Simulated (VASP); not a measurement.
# In3PdC (Pm-3m) in VASP: notebook, part 2 of 2

VASP 6.6.1. The steps go on from the part before.

### Step 4. Single point, PBE

This run uses another cell than the first one, of 17.09 Å³/atom.

The input, INCAR:

```
SYSTEM = In3PdC
PREC = Accurate
ENCUT = 520
EDIFF = 1E-6
ISMEAR = 0
SIGMA = 0.1
LREAL = .FALSE.
LASPH = .TRUE.
NELM = 100
ALGO = Normal
ISIF = 2
LWAVE = .FALSE.
LCHARG = .FALSE.
GGA = PE
NBANDS = 34
```

The input, KPOINTS:

```
regular mesh
0
G
  4 4 4
  0 0 0
```

The input, POSCAR:

```
In3PdC
1.0
    4.4043690300      0.0000000000      0.0000000000
    0.0000000000      4.4043690300      0.0000000000
    0.0000000000      0.0000000000      4.4043690300
In Pd C
3 1 1
Direct
    0.5000000000      0.0000000000      0.0000000000
    0.0000000000      0.5000000000      0.0000000000
    0.0000000000      0.0000000000      0.5000000000
    0.0000000000      0.0000000000      0.0000000000
    0.5000000000      0.5000000000      0.5000000000
```

Potentials or basis: VASP PAW PBE potentials, release 64 (In_d, Pd, C).

Command:

```bash
$ cat potpaw_PBE.64/In_d/POTCAR potpaw_PBE.64/Pd/POTCAR potpaw_PBE.64/C/POTCAR > POTCAR
$ mpirun -np 1 vasp_std > vasp.out
```

OUTCAR:

```text
SYSTEM = In3PdC
   PREC = Accurate
   ENCUT = 520
   EDIFF = 1E-6
   ISMEAR = 0
   LREAL = .FALSE.
   LASPH = .TRUE.
   NELM = 100
   ISIF = 2
   GGA = PE

 ion  position               nearest neighbor table
   1  0.500  0.000  0.000-   4 2.20   4 2.20   2 3.11   3 3.11   2 3.11   2 3.11   3 3.11   3 3.11
                             3 3.11   2 3.11
   2  0.000  0.500  0.000-   4 2.20   4 2.20   1 3.11   3 3.11   1 3.11   3 3.11   3 3.11   3 3.11
                             1 3.11   1 3.11
   3  0.000  0.000  0.500-   4 2.20   4 2.20   1 3.11   1 3.11   2 3.11   2 3.11   2 3.11   2 3.11
                             1 3.11   1 3.11
   4  0.000  0.000  0.000-   1 2.20   2 2.20   3 2.20   3 2.20   2 2.20   1 2.20
   5  0.500  0.500  0.500-

  LATTYP: Found a simple cubic cell.
 ALAT       =     4.4043690300

  Lattice vectors:

 A1 = (   4.4043690300,   0.0000000000,   0.0000000000)
 A2 = (   0.0000000000,   4.4043690300,   0.0000000000)
 A3 = (   0.0000000000,   0.0000000000,   4.4043690300)

Analysis of symmetry for initial positions (statically):
=====================================================================
 Subroutine PRICEL returns:
 Original cell was already a primitive cell.

 Routine SETGRP: Setting up the symmetry group for a
 simple cubic supercell.

 Subroutine GETGRP returns: Found 48 space group operations
 (whereof 48 operations were pure point group operations)
 out of a pool of 48 trial point group operations.

The static configuration has the point symmetry O_h .

Analysis of symmetry for dynamics (positions and initial velocities):
=====================================================================
 Subroutine PRICEL returns:
 Original cell was already a primitive cell.

 Routine SETGRP: Setting up the symmetry group for a
 simple cubic supercell.
[... 112 lines left out ...]
   EFERMI_NEDOS =   21; number of points for ismear=-14 and -15
   IALGO  =     38    algorithm
   IMIX   =      4    mixing-type and parameters
     AMIX     =   0.40;   BMIX     =  1.00
     AMIX_MAG =   1.60;   BMIX_MAG =  1.00
  volume/ion in A,a.u.               =      17.09       115.31
  Fermi-wavevector in a.u.,A,eV,Ry     =   1.396207  2.638448 26.523108  1.949393
  Thomas-Fermi vector in A             =   2.519584
   LORBIT       =      0    0 simple, 1 ext, 2 COOP (PROOUT), +10 PAW based schemes
   GGA     = PE    functional components
   LHFCALC =     F    Hartree Fock is set to
   AEXX    =    0.0000 exact exchange contribution
   IVDW    =     0    specifies the selected vdW correction
   LEPSILON=     F    determine dielectric tensor
   LRPA    =     F    only Hartree local field effects (RPA)
 non-spin polarized calculation
 Gauss-broadening in eV      SIGMA  =   0.10
  energy-cutoff  :      520.00
  volume of cell :       85.44
 maximum number of plane-waves:      2325
 NGX is ok and might be reduce to    36

 number of electron      52.9999980 magnetization

 Free energy of the ion-electron system (eV)
  ---------------------------------------------------
  ext. energy  EPLUGINS =         0.00000000
  ---------------------------------------------------
  free energy    TOTEN  =        -9.68590059 eV

  energy without entropy =       -9.66786559  energy(sigma->0) =       -9.67688309

 E-fermi :   9.9819     XC(G=0): -11.5199

 val. band max:        9.9753576809   @ k =   0.5000   0.2500   0.0000
 cond. band min:      10.0653667920   @ k =   0.5000   0.0000   0.0000
 fundamental gap:      0.0900091111
 Fermi energy:         9.9818962832

 k-point     1 :       0.0000    0.0000    0.0000
  band No.  band energies     occupation
      1      -6.2632      2.00000
      2      -6.2632      2.00000
      3      -6.2157      2.00000
      4      -6.1107      2.00000
      5      -6.1107      2.00000
      6      -6.1107      2.00000
[... 359 lines left out ...]
     33      20.7284      0.00000
     34      20.7284      0.00000

------------------------ aborting loop because EDIFF is reached ----------------------------------------

  FORCE on cell =-STRESS in cart. coord.  units (eV):
  Direction    XX          YY          ZZ          XY          YZ          ZX
  --------------------------------------------------------------------------------------
  -------------------------------------------------------------------------------------
  Total       35.5187456     35.5187456     35.5187456      0.0000000      0.0000000      0.0000000
  in kB      666.0657484    666.0657484    666.0657484      0.0000000      0.0000000      0.0000000
  external PRESSURE =     666.0657484 kB  Pullay stress =       0.0000000 kB

 VOLUME and BASIS-vectors are now :
 -----------------------------------------------------------------------------
  energy-cutoff  :      520.00
  volume of cell :       85.44
      direct lattice vectors                 reciprocal lattice vectors
     4.404369030  0.000000000  0.000000000     0.227047278  0.000000000  0.000000000
     0.000000000  4.404369030  0.000000000     0.000000000  0.227047278  0.000000000
     0.000000000  0.000000000  4.404369030     0.000000000  0.000000000  0.227047278

 POSITION                                       TOTAL-FORCE (eV/Angst)
 -----------------------------------------------------------------------------------
      2.20218      0.00000      0.00000         0.000000      0.000000      0.000000
      0.00000      2.20218      0.00000         0.000000      0.000000      0.000000
      0.00000      0.00000      2.20218         0.000000      0.000000      0.000000
      0.00000      0.00000      0.00000         0.000000      0.000000      0.000000
      2.20218      2.20218      2.20218         0.000000      0.000000      0.000000
 -----------------------------------------------------------------------------------
    total drift:                                0.000000      0.000000     -0.000000

  FREE ENERGIE OF THE ION-ELECTRON SYSTEM (eV)
  ---------------------------------------------------
  free  energy   TOTEN  =        -9.6859005861 eV

  energy  without entropy=       -9.6678655881  energy(sigma->0) =       -9.67688309
```

OSZICAR:

```text
N       E                     dE             d eps       ncg     rms          rms(c)
DAV:   1     0.565798811745E+03    0.56580E+03   -0.25220E+04   680   0.221E+03
DAV:   2     0.540352264217E+02   -0.51176E+03   -0.49679E+03   688   0.521E+02
DAV:   3    -0.787187505524E+01   -0.61907E+02   -0.60864E+02   818   0.197E+02
DAV:   4    -0.107647664905E+02   -0.28929E+01   -0.28699E+01   798   0.417E+01
DAV:   5    -0.108831785812E+02   -0.11841E+00   -0.11839E+00  1044   0.753E+00    0.189E+01
DAV:   6    -0.102526946353E+02    0.63048E+00   -0.75317E+00   960   0.153E+01    0.126E+01
DAV:   7    -0.982752853838E+01    0.42517E+00   -0.28029E+00   934   0.600E+00    0.735E+00
DAV:   8    -0.968750415335E+01    0.14002E+00   -0.53983E-01   816   0.475E+00    0.687E-01
DAV:   9    -0.968613261136E+01    0.13715E-02   -0.44477E-02   762   0.155E+00    0.580E-01
DAV:  10    -0.968597713801E+01    0.15547E-03   -0.59568E-03  1020   0.599E-01    0.496E-01
DAV:  11    -0.968594002898E+01    0.37109E-04   -0.63432E-04   950   0.192E-01    0.161E-01
DAV:  12    -0.968591029153E+01    0.29737E-04   -0.19779E-04   950   0.188E-01    0.101E-01
DAV:  13    -0.968590597120E+01    0.43203E-05   -0.11293E-05   768   0.230E-02    0.350E-02
DAV:  14    -0.968590084732E+01    0.51239E-05   -0.60877E-06   606   0.143E-02    0.160E-02
DAV:  15    -0.968590058610E+01    0.26123E-06   -0.73856E-07   396   0.534E-03
   1 F= -.96859006E+01 E0= -.96768831E+01  d E =-.180350E-01
```

Wall time 15 s (1 thread of Intel Xeon 6975P-C (Granite Rapids), shared host); peak memory 0.21 GiB.

What came out:

| Item | Value |
| --- | --- |
| Free energy | -9.6859 eV |
| Pressure | 66.6 GPa |
| Band gap on the k mesh | zero (an odd number of electrons rules out a gap without spin polarisation) |

Caveat: the cell stands under pressure; spin-orbit coupling is left out, which moves the levels of the heavy elements.

### Step 5. The runs side by side

```tsv
task	cell	k mesh	cutoff (eV)	gap on the mesh (eV)	pressure (GPa)
single point	a = 5.097 Å, 5 atoms	8 × 8 × 8	520	none	0.0
relaxation of cell and atoms	relaxed from a = 5.082 Å, 5 atoms	8 × 8 × 8	600	none	0.0
single point	a = 4.404 Å, 5 atoms	4 × 4 × 4	520	none	66.6
```

Alike in all rows: level PBE; potentials or basis VASP PAW PBE potentials, release 64 (In_d, Pd, C); no spin polarisation; smearing gaussian 0.1 eV.

Caveats: spin-orbit coupling is left out, which moves the levels of the heavy elements; the cell stands under pressure (at least some runs).

Total energies depend on the potentials used, so only differences within one code and one set of settings carry meaning.

The gap in the log of VASP goes by the Fermi energy; the results here count the filled bands.